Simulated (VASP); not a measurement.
# Ti3Al (P-6m2) in VASP: a series of runs

Runs on Ti3Al. Level: PBE. Tasks: single point.

All numbers are computed with VASP 6.6.1; they aren't measurements. Logs are shortened: lines on timing, memory, paths and dates and some standing lists are left out, and cuts for length are marked.

**1. The cell of the first run**

It takes space group P-6m2 (No. 187, hexagonal). The conventional cell has a = 2.763 Å, b = 2.763 Å, c = 9.828 Å, α = 90.00°, β = 90.00°, γ = 120.00°. Within 3.6 Å of Ti (site symmetry -6m2) lie 12 Ti at 2.76 to 2.93 Å. Ti (site symmetry 3m) has 9 Ti at 2.76 to 2.93 Å and 3 Al at 2.93 Å within 3.6 Å. Al (site symmetry -6m2) has 6 Al at 2.76 Å and 6 Ti at 2.93 Å within 3.6 Å.

**2. Single point, PBE (16.24 Å³/atom)**

Input file INCAR:

```
ALGO = Fast
EDIFF = 1E-6
ENCUT = 520
GGA = PE
ISIF = 2
ISMEAR = 0
LASPH = T
LCHARG = F
LREAL = F
LWAVE = F
NBANDS = 28
NELM = 60
PREC = Accurate
SIGMA = 0.15
```

Input file KPOINTS:

```
k-points
0
Gamma
  18 18 6
```

Input file POSCAR:

```
Ti3Al
1.0
    2.7626607735      0.0000000000      0.0000000000
   -1.3813303868      2.3925344119      0.0000000000
    0.0000000000      0.0000000000      9.8278894357
Ti Al
3 1
Direct
    0.6666666667      0.3333333333      0.0000000000
    0.3333333333      0.6666666667      0.7504575700
    0.3333333333      0.6666666667      0.2495424300
    0.6666666667      0.3333333333      0.5000000000
```

Potentials or basis: VASP PAW PBE potentials, release 64 (Ti_sv, Al).

The run is started by

```bash
> cat potpaw_PBE.64/Ti_sv/POTCAR potpaw_PBE.64/Al/POTCAR > POTCAR
> mpirun -np 1 vasp_std > vasp.out
```

OUTCAR:

```text
EDIFF = 1E-6
   ENCUT = 520
   GGA = PE
   ISIF = 2
   ISMEAR = 0
   LASPH = T
   LREAL = F
   NELM = 60
   PREC = Accurate

 ion  position               nearest neighbor table
   1  0.667  0.333  0.000-
   2  0.333  0.667  0.750-   4 2.93   4 2.93   4 2.93
   3  0.333  0.667  0.250-   4 2.93   4 2.93   4 2.93
   4  0.667  0.333  0.500-   2 2.93   3 2.93   2 2.93   3 2.93   2 2.93   3 2.93

  LATTYP: Found a hexagonal cell.
 ALAT       =     2.7626607735
 C/A-ratio  =     3.5574000000

  Lattice vectors:

 A1 = (   2.7626607735,   0.0000000000,   0.0000000000)
 A2 = (  -1.3813303868,   2.3925344119,   0.0000000000)
 A3 = (   0.0000000000,   0.0000000000,   9.8278894357)

Analysis of symmetry for initial positions (statically):
=====================================================================
 Subroutine PRICEL returns:
 Original cell was already a primitive cell.

 Routine SETGRP: Setting up the symmetry group for a
 hexagonal supercell.

 Subroutine GETGRP returns: Found 12 space group operations
 (whereof 12 operations were pure point group operations)
 out of a pool of 24 trial point group operations.

The static configuration has the point symmetry D_3h.

Analysis of symmetry for dynamics (positions and initial velocities):
=====================================================================
 Subroutine PRICEL returns:
 Original cell was already a primitive cell.

 Routine SETGRP: Setting up the symmetry group for a
 hexagonal supercell.

 Subroutine GETGRP returns: Found 12 space group operations
 (whereof 12 operations were pure point group operations)
 out of a pool of 24 trial point group operations.

The dynamic configuration has the point symmetry D_3h.

 Subroutine INISYM returns: Found 12 space group operations
 (whereof 12 operations are pure point group operations),
 and found     1 'primitive' translations

----------------------------------------------------------------------------------------

                                     Primitive cell

  volume of cell :      64.9600

  direct lattice vectors                    reciprocal lattice vectors
     2.762660773  0.000000000  0.000000000     0.361969884  0.208983410  0.000000000
    -1.381330387  2.392534412  0.000000000     0.000000000  0.417966820  0.000000000
     0.000000000  0.000000000  9.827889436     0.000000000  0.000000000  0.101751246

  length of vectors
     2.762660773  2.762660774  9.827889436     0.417966820  0.417966820  0.101751246

  position of ions in fractional coordinates (direct lattice)
     0.666666667  0.333333333  0.000000000
     0.333333333  0.666666667  0.750457570
     0.333333333  0.666666667  0.249542430
     0.666666667  0.333333333  0.500000000

  ion indices of the primitive-cell ions
   primitive index   ion index
                 1           1
                 2           2
                 3           3
                 4           4

----------------------------------------------------------------------------------------

 KPOINTS: k-points

Automatic generation of k-mesh.
 Grid dimensions read from file:
 generate k-points for:   18   18    6

 Generating k-lattice:

  Cartesian coordinates                     Fractional coordinates (reciprocal lattice)
     0.020109438  0.011610189  0.000000000     0.055555556  0.000000000  0.000000000
     0.000000000  0.023220379  0.000000000     0.000000000  0.055555556  0.000000000
     0.000000000  0.000000000  0.016958541     0.000000000  0.000000000  0.166666667

  Length of vectors
     0.023220379  0.023220379  0.016958541

  Shift w.r.t. Gamma in fractional coordinates (k-lattice)
     0.000000000  0.000000000  0.000000000

 Subroutine IBZKPT returns following result:
 ===========================================

 Found    148 irreducible k-points:

 Following reciprocal coordinates:
            Coordinates               Weight
  0.000000  0.000000  0.000000      1.000000
  0.055556 -0.000000  0.000000      6.000000
  0.111111 -0.000000  0.000000      6.000000
  0.166667  0.000000  0.000000      6.000000
  0.222222  0.000000  0.000000      6.000000
  0.277778  0.000000  0.000000      6.000000
[... 16 lines left out ...]
  0.333333  0.111111  0.000000     12.000000
  0.388889  0.111111  0.000000     12.000000
 [... further k-points ...]
   k-points           NKPTS =    148   k-points in BZ     NKDIM =    148   number of bands    NBANDS=     28
   number of dos      NEDOS =    301   number of ions     NIONS =      4
   total plane-waves  NPLWV =  46080
   dimension x,y,z NGX =    24 NGY =   24 NGZ =   80
   dimension x,y,z NGXF=    48 NGYF=   48 NGZF=  160
   ions per type =               3   1
   NGX,Y,Z   is equivalent  to a cutoff of  14.44, 14.44, 13.53 a.u.
   NGXF,Y,Z  is equivalent  to a cutoff of  28.88, 28.88, 27.07 a.u.
 SYSTEM =  unknown system
   PREC   = accura    normal or accurate (medium, high low for compatibility)
   ISTART =      0    job   : 0-new  1-cont  2-samecut
   ICHARG =      2    charge: 1-file 2-atom 10-const
   ISPIN  =      1    spin polarized calculation?
   LNONCOLLINEAR =      F non collinear calculations
   LSORBIT =      F    spin-orbit coupling
   LASPH  =      T    aspherical Exc in radial PAW
   ENCUT  =  520.0 eV  38.22 Ry    6.18 a.u.   5.14  5.14 18.27*2*pi/ulx,y,z
   NELM   =     60;   NELMIN=  2; NELMDL= -5     # of ELM steps
   EDIFF  = 0.1E-05   stopping-criterion for ELM
   LREAL  =      F    real-space projection
   EDIFFG = 0.1E-04   stopping-criterion for IOM
   NSW    =      0    number of steps for IOM
   IBRION =     -1    ionic relax: 0-MD 1-quasi-New 2-CG
   NFREE  =      0    steps in history (QN), initial steepest desc. (CG)
   ISIF   =      2    stress and relaxation
   ISYM   =      2    0-nonsym 1-usesym 2-fastsym
   POTIM  = 0.5000    time-step for ionic-motion
   TEBEG  =    0.0;   TEEND  =   0.0 temperature during run
   PSTRESS=    0.0 pullay stress
   NELECT =      39.0000    total number of electrons
   NUPDOWN=      -1.0000    fix difference up-down
   EMIN   =  10.00;   EMAX   =-10.00  energy-range for DOS
   EFERMI =   0.00;   METHOD = LEGACY
   ISMEAR =     0;   SIGMA  =   0.15  broadening in eV -4-tet -1-fermi 0-gaus
   EFERMI_NEDOS =   21; number of points for ismear=-14 and -15
   IALGO  =     68    algorithm
   IMIX   =      4    mixing-type and parameters
     AMIX     =   0.40;   BMIX     =  1.00
     AMIX_MAG =   1.60;   BMIX_MAG =  1.00
  volume/ion in A,a.u.               =      16.24       109.59
  Fermi-wavevector in a.u.,A,eV,Ry     =   1.381066  2.609836 25.950972  1.907343
  Thomas-Fermi vector in A             =   2.505885
   LORBIT       =      0    0 simple, 1 ext, 2 COOP (PROOUT), +10 PAW based schemes
   GGA     = PE    functional components
   LHFCALC =     F    Hartree Fock is set to
   AEXX    =    0.0000 exact exchange contribution
   IVDW    =     0    specifies the selected vdW correction
   LEPSILON=     F    determine dielectric tensor
   LRPA    =     F    only Hartree local field effects (RPA)
 non-spin polarized calculation
 RMM-DIIS sequential band-by-band and
 Gauss-broadening in eV      SIGMA  =   0.15
  energy-cutoff  :      520.00
  volume of cell :       64.96
 maximum number of plane-waves:      1769
 NGX is ok and might be reduce to    24
   NGX = 11   NGY = 11   NGZ = 37

 number of electron      38.9999989 magnetization

 Free energy of the ion-electron system (eV)
  ---------------------------------------------------
  ext. energy  EPLUGINS =         0.00000000
  ---------------------------------------------------
  free energy    TOTEN  =       -27.44527346 eV

  energy without entropy =      -27.38772502  energy(sigma->0) =      -27.41649924

 E-fermi :   8.6187     XC(G=0): -11.4206

 val. band max:        8.6131054092   @ k =   0.3333   0.0556   0.0000
 cond. band min:       8.6196946591   @ k =   0.2222   0.1667   0.1667
 fundamental gap:      0.0065892499
 Fermi energy:         8.6186677842

 k-point     1 :       0.0000    0.0000    0.0000
  band No.  band energies     occupation
      1     -47.9813      2.00000
      2     -47.9471      2.00000
      3     -47.8990      2.00000
      4     -24.4764      2.00000
      5     -24.2553      2.00000
      6     -23.9934      2.00000
[... 20 lines left out ...]
     27      11.3609      0.00000
     28      11.7393      0.00000

 k-point     2 :       0.0556   -0.0000    0.0000
  band No.  band energies     occupation
      1     -47.9764      2.00000
      2     -47.9428      2.00000
      3     -47.8952      2.00000
      4     -24.4695      2.00000
      5     -24.2522      2.00000
      6     -23.9940      2.00000
[... 20 lines left out ...]
     27      11.2530      0.00000
     28      11.5524      0.00000

 k-point     3 :       0.1111   -0.0000    0.0000
  band No.  band energies     occupation
      1     -47.9623      2.00000
      2     -47.9303      2.00000
      3     -47.8843      2.00000
      4     -24.4496      2.00000
      5     -24.2442      2.00000
      6     -23.9974      2.00000
[... 20 lines left out ...]
     27      11.1426      0.00000
     28      11.2269      0.00000

 k-point     4 :       0.1667    0.0000    0.0000
  band No.  band energies     occupation
      1     -47.9405      2.00000
      2     -47.9110      2.00000
      3     -47.8677      2.00000
      4     -24.4189      2.00000
      5     -24.2350      2.00000
      6     -24.0156      2.00000
[... 578 lines left out ...]
     27      11.6525      0.00000
     28      11.7837      0.00000

 k-point    23 :       0.3333    0.1111    0.0000
  band No.  band energies     occupation
      1     -47.8248      2.00000
      2     -47.8132      2.00000
      3     -47.7879      2.00000
      4     -24.4698      2.00000
      5     -24.4585      2.00000
      6     -24.4061      2.00000
[... 20 lines left out ...]
     27      11.6376      0.00000
     28      11.6463      0.00000

 k-point    24 :       0.3889    0.1111    0.0000
  band No.  band energies     occupation
      1     -47.8091      2.00000
      2     -47.8011      2.00000
      3     -47.7794      2.00000
      4     -24.5283      2.00000
      5     -24.5116      2.00000
      6     -24.4595      2.00000
[... 20 lines left out ...]
     27      11.6552      0.00000
     28      12.0362      0.00000

 [... further k-points ...]

------------------------ aborting loop because EDIFF is reached ----------------------------------------

  FORCE on cell =-STRESS in cart. coord.  units (eV):
  Direction    XX          YY          ZZ          XY          YZ          ZX
  --------------------------------------------------------------------------------------
  -------------------------------------------------------------------------------------
  Total        4.6199252      4.6199252     -1.9494472     -0.0000000      0.0000000     -0.0000000
  in kB      113.9461121    113.9461121    -48.0812818     -0.0000000      0.0000000     -0.0000000
  external PRESSURE =      59.9369808 kB  Pullay stress =       0.0000000 kB

 VOLUME and BASIS-vectors are now :
 -----------------------------------------------------------------------------
  energy-cutoff  :      520.00
  volume of cell :       64.96
      direct lattice vectors                 reciprocal lattice vectors
     2.762660773  0.000000000  0.000000000     0.361969884  0.208983410  0.000000000
    -1.381330387  2.392534412  0.000000000     0.000000000  0.417966820  0.000000000
     0.000000000  0.000000000  9.827889436     0.000000000  0.000000000  0.101751246

 POSITION                                       TOTAL-FORCE (eV/Angst)
 -----------------------------------------------------------------------------------
      1.38133      0.79751      0.00000         0.000000     -0.000000      0.000000
     -0.00000      1.59502      7.37541        -0.000000      0.000000     -0.398928
     -0.00000      1.59502      2.45248        -0.000000     -0.000000      0.398928
      1.38133      0.79751      4.91394        -0.000000     -0.000000      0.000000
 -----------------------------------------------------------------------------------
    total drift:                                0.000000     -0.000000     -0.000000

  FREE ENERGIE OF THE ION-ELECTRON SYSTEM (eV)
  ---------------------------------------------------
  free  energy   TOTEN  =       -27.4452734630 eV

  energy  without entropy=      -27.3877250221  energy(sigma->0) =      -27.41649924
```

Run time: 17 min. Hardware: 1 thread of Intel Xeon Platinum 8259CL at 2.50GHz (Skylake/Cascade Lake), shared host; peak memory 0.37 GiB.

What came out:

```
Free energy            : -27.4453 eV
Pressure               : 6.0 GPa
Largest force          : 0.399 eV/Å
Band gap on the k mesh : zero (an odd number of electrons rules out a gap without spin polarisation)
```

Forces in eV/Å, atoms in the order of the input:
```
Ti   0.000  0.000  0.000
Ti   0.000  0.000 -0.399
Ti   0.000  0.000  0.399
Al   0.000  0.000  0.000
```

Stress tensor (GPa, compression positive):
```
11.39  0.00  0.00
 0.00 11.39  0.00
 0.00  0.00 -4.81
```

Levels at points of the mesh, in eV from the Fermi level:
```csv
k point,band 16,band 17,band 18,band 19,band 20,band 21,band 22,band 23
"(0.00, 0.00, 0.00)",-2.81,-1.65,-0.19,0.05,1.07,1.07,1.15,1.15
"(0.50, 0.00, 0.00)",-2.20,-1.68,-1.59,-0.80,-0.42,1.11,1.12,1.51
"(0.00, 0.00, 0.50)",-3.67,-1.67,-0.20,0.07,1.07,1.07,1.15,1.15
"(0.50, 0.00, 0.50)",-2.16,-1.76,-1.39,-1.26,0.37,0.58,0.83,1.49
```

Caveat: the stress differs along the axes, from -5 to 11 GPa.

**3. Single point, PBE (16.70 Å³/atom)**

This run uses another cell than the first one, of 16.70 Å³/atom.

Input file INCAR:

```
  PREC = Accurate
  ENCUT = 520
  EDIFF = 1E-6
  ISMEAR = 0
  SIGMA = 0.15
  LREAL = F
  LASPH = T
  NELM = 60
  ALGO = Fast
  ISIF = 2
  LWAVE = F
  LCHARG = F
  GGA = PE
  NBANDS = 28
```

Input file KPOINTS:

```
Automatic mesh
0
Gamma
  18 18 6
```

Input file POSCAR:

```
Ti3Al
1.0
    2.7325691984      0.0000000000      0.0000000000
   -1.3662845992      2.3664743434      0.0000000000
    0.0000000000      0.0000000000     10.3288383130
Ti Al
3 1
Direct
    0.6666666667      0.3333333333      0.0000000000
    0.3333333333      0.6666666667      0.7504575700
    0.3333333333      0.6666666667      0.2495424300
    0.6666666667      0.3333333333      0.5000000000
```

Potentials or basis: VASP PAW PBE potentials, release 64 (Ti_sv, Al).

The run is started by

```bash
> cat potpaw_PBE.64/Ti_sv/POTCAR potpaw_PBE.64/Al/POTCAR > POTCAR
> mpirun -np 1 vasp_std > vasp.out
```

Run time: 13 min. Hardware: 1 thread of Intel Xeon Platinum 8259CL at 2.50GHz (Skylake/Cascade Lake), shared host; peak memory 0.34 GiB.

Results (log left out):

```yaml
Free_energy: -27.1925 eV
Pressure: 2.8 GPa
Largest_force: 0.534 eV/Å
Band_gap_on_the_k_mesh: zero (an odd number of electrons rules out a gap without spin polarisation)
```

Forces in eV/Å, atoms in the order of the input:
```
Ti   0.000  0.000  0.000
Ti   0.000  0.000 -0.534
Ti   0.000  0.000  0.534
Al   0.000  0.000  0.000
```

Stress tensor (GPa, compression positive):
```
  9.50   0.00   0.00
  0.00   9.50   0.00
  0.00   0.00 -10.52
```

Levels at points of the mesh, in eV from the Fermi level:
```
           k point  band 17  band 18  band 19  band 20  band 21  band 22
(0.00, 0.00, 0.00)    -2.01    -0.51    -0.23     1.14     1.14     1.19
(0.50, 0.00, 0.00)    -1.74    -1.63    -0.81    -0.44     1.11     1.12
(0.00, 0.00, 0.50)    -1.88    -0.51    -0.22     1.14     1.14     1.19
(0.50, 0.00, 0.50)    -1.78    -1.39    -1.31     0.39     0.55     0.75
```

Caveat: the stress differs along the axes, from -11 to 10 GPa.

**4. Single point, PBE (16.70 Å³/atom)**

This run uses another cell than the first one, of 16.70 Å³/atom.

Input file INCAR:

```
PREC = Accurate
ENCUT = 520
EDIFF = 1E-7
ISMEAR = 0
SIGMA = 0.15
LREAL = False
LASPH = True
NELM = 80
ALGO = Fast
ISIF = 2
LWAVE = False
LCHARG = False
GGA = PE
NBANDS = 28
```

KPOINTS is that of step 3.

Input file POSCAR:

```
Ti3Al
1.0
    2.8453527960      0.0000000000      0.0000000000
   -1.4226763980      2.4641478040      0.0000000000
    0.0000000000      0.0000000000      9.5262411608
Ti Al
3 1
Direct
    0.6666666667      0.3333333333      0.0000000000
    0.3333333333      0.6666666667      0.7504575700
    0.3333333333      0.6666666667      0.2495424300
    0.6666666667      0.3333333333      0.5000000000
```

The run is started by

```bash
> cat potpaw_PBE.64/Ti_sv/POTCAR potpaw_PBE.64/Al/POTCAR > POTCAR
> mpirun -np 1 vasp_std > vasp.out
```

Run time: 21 min. Hardware: 1 thread of Intel Xeon Platinum 8259CL at 2.50GHz (Skylake/Cascade Lake), shared host; peak memory 0.36 GiB.

Results (log left out):

* Free energy: -27.7028 eV
* Pressure: 2.6 GPa
* Largest force: 0.173 eV/Å
* Band gap on the k mesh: zero (an odd number of electrons rules out a gap without spin polarisation)

Forces on the atoms (eV/Å):
```
Ti   0.000  0.000  0.000
Ti   0.000  0.000 -0.173
Ti   0.000  0.000  0.173
Al   0.000  0.000  0.000
```

Stress tensor (GPa, compression positive):
```
 5.49  0.00  0.00
 0.00  5.49  0.00
 0.00  0.00 -3.08
```

Levels at points of the mesh, in eV from the Fermi level:
```csv
k point,band 17,band 18,band 19,band 20,band 21,band 22,band 23,band 24
"(0.00, 0.00, 0.00)",-1.20,0.14,0.40,0.97,0.97,1.06,1.06,1.28
"(0.50, 0.00, 0.00)",-1.53,-1.38,-0.70,-0.39,1.04,1.09,1.20,1.99
"(0.00, 0.00, 0.50)",-1.33,0.13,0.43,0.97,0.97,1.05,1.05,1.29
"(0.50, 0.00, 0.50)",-1.63,-1.27,-1.08,0.15,0.75,0.93,1.17,2.07
```

Caveat: the stress differs along the axes, from -3 to 5 GPa.

**5. Single point, PBE (16.70 Å³/atom)**

This run uses another cell than the first one, of 16.70 Å³/atom.

Input file INCAR:

```
PREC = Accurate ; ENCUT = 520
EDIFF = 1E-7 ; ISMEAR = 0
SIGMA = 0.15 ; LREAL = F
LASPH = T ; NELM = 80
ALGO = Fast ; ISIF = 2
LWAVE = F ; LCHARG = T
GGA = PE ; LELF = T
LVHAR = T ; NBANDS = 28
```

KPOINTS is that of step 4.

Input file POSCAR:

```
Ti3Al
1.0
    2.9627747130      0.0000000000      0.0000000000
   -1.4813873565      2.5658381671      0.0000000000
    0.0000000000      0.0000000000      8.7861084113
Ti Al
3 1
Direct
    0.6666666667      0.3333333333      0.0000000000
    0.3333333333      0.6666666667      0.7504575700
    0.3333333333      0.6666666667      0.2495424300
    0.6666666667      0.3333333333      0.5000000000
```

The run is started by

```bash
> cat potpaw_PBE.64/Ti_sv/POTCAR potpaw_PBE.64/Al/POTCAR > POTCAR
> mpirun -np 1 vasp_std > vasp.out
```

Wall time 25 min (1 thread of Intel Xeon Platinum 8259CL at 2.50GHz (Skylake/Cascade Lake), shared host); peak memory 0.36 GiB.

Results (log left out):

| Quantity | Value |
| --- | --- |
| Free energy | -27.6742 eV |
| Pressure | 3.6 GPa |
| Largest force | 0.062 eV/Å |
| Band gap on the k mesh | zero (an odd number of electrons rules out a gap without spin polarisation) |

Forces on the atoms (eV/Å):
```
Ti   0.000  0.000  0.000
Ti   0.000  0.000  0.062
Ti   0.000  0.000 -0.062
Al   0.000  0.000  0.000
```

Stress tensor (GPa, compression positive):
```
 0.15  0.00  0.00
 0.00  0.15  0.00
 0.00  0.00 10.45
```

Levels at points of the mesh, in eV from the Fermi level:
```tsv
k point	band 16	band 17	band 18	band 19	band 20	band 21	band 22	band 23	band 24	band 25
(0.00, 0.00, 0.00)	-2.41	-0.30	0.70	0.70	0.79	0.79	0.94	1.10	1.23	1.23
(0.50, 0.00, 0.00)	-2.14	-1.46	-1.08	-0.61	-0.34	0.68	1.09	1.29	1.59	2.67
(0.00, 0.00, 0.50)	-2.88	-0.68	0.71	0.71	0.78	0.78	0.82	1.15	1.25	1.25
(0.50, 0.00, 0.50)	-2.06	-1.49	-1.18	-0.83	-0.15	0.62	1.12	1.30	1.77	2.84
```

Caveat: the stress differs along the axes, from 0 to 10 GPa.

[end of part 1 of 2]

The gap in the log of VASP goes by the Fermi energy; the results here count the filled bands.